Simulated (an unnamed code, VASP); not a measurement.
## Two plane-wave programs on CsPbI2Br

File POSCAR:

```
CsPbI2Br
1.0
    6.4281434807      0.0000000000      0.0000000000
    0.0000000000      6.4281434807      0.0000000000
    0.0000000000      0.0000000000      5.9829018762
Cs Pb I Br
1 1 2 1
Direct
    0.5000000000      0.5000000000      0.5000000000
    0.0000000000      0.0000000000      0.0000000000
    0.0000000000      0.5000000000      0.0000000000
    0.5000000000      0.0000000000      0.0000000000
    0.0000000000      0.0000000000      0.5000000000
```

File INCAR.step1:

```
ALGO = Normal ; EDIFF = 1E-4
ENCUT = 520 ; GGA = PE
ISMEAR = 0 ; LASPH = True
LCHARG = False ; LREAL = False
LWAVE = True ; NBANDS = 30
NELM = 60 ; PREC = Accurate
SIGMA = 0.01
```

The input INCAR.step2:

```
ALGO = Normal ; EDIFF = 1E-7
ENCUT = 520 ; ISIF = 2
ISMEAR = 0 ; ISTART = 1
LASPH = True ; LCHARG = False
LMIXTAU = True ; LREAL = False
LWAVE = False ; METAGGA = R2SCAN
NBANDS = 30 ; NELM = 60
PREC = Accurate ; SIGMA = 0.01
```

KPOINTS

```
k-points
0
Gamma
  4 4 4
```

Input for the unnamed code:

```yaml
crystal:
  lattice:
    - [6.4281434807, 0.0, 0.0]
    - [0.0, 6.4281434807, 0.0]
    - [0.0, 0.0, 5.9829018762]
  atoms:
    - { symbol: Cs, position: [0.5, 0.5, 0.5] }
    - { symbol: Pb, position: [0.0, 0.0, 0.0] }
    - { symbol: I, position: [0.0, 0.5, 0.0] }
    - { symbol: I, position: [0.5, 0.0, 0.0] }
    - { symbol: Br, position: [0.0, 0.0, 0.5] }
kpoints:
  mp_grid: { grid: [4, 4, 4] }
hamiltonian:
  xc: r2scan
scf:
  occupations: { method: fixed }
  n_extra_bands: 5
output:
  forces: true
  stress: true
  eigenvalues: true
```

Alike in both runs: task single point; functional r2SCAN; k mesh 4 × 4 × 4; no spin polarisation.

|  | VASP | unnamed code |
| --- | --- | --- |
| version | VASP 6.6.1 | unnamed code |
| potentials or method | VASP PAW PBE potentials, release 64 (Cs_sv, Pb_d, I, Br) | plane waves, PAW |
| plane-wave cutoff (eV) | 520 | 500 |
| occupations | gaussian, width 0.01 eV | fixed |
| valence electrons in the cell | 44 | 64 |

```csv
,VASP,unnamed code,unnamed code less VASP
gap on the k mesh at the Fermi level (eV),1.85,1.84,-0.005
pressure (GPa),-0.5,-0.5,0.00
```

VASP's potentials were made for PBE, not for r2SCAN. VASP's potentials hold 44 valence electrons a cell and the unnamed code's 64, so a difference there can come from the potentials and not from the codes.

Neither program's run includes spin-orbit coupling.

How long it took:

- unnamed code: 13 s of wall time on 2 threads of an Arm Neoverse V1, started by `dft run input.yaml --threads 2 --pin off --max-ram 3686MiB --backend cpu --events-out ev --progress --plain --runs-dir out`.

Each time is that of a single run on a shared host, so it is rough. A time includes anything else that the run computed. The unnamed code was a development build.
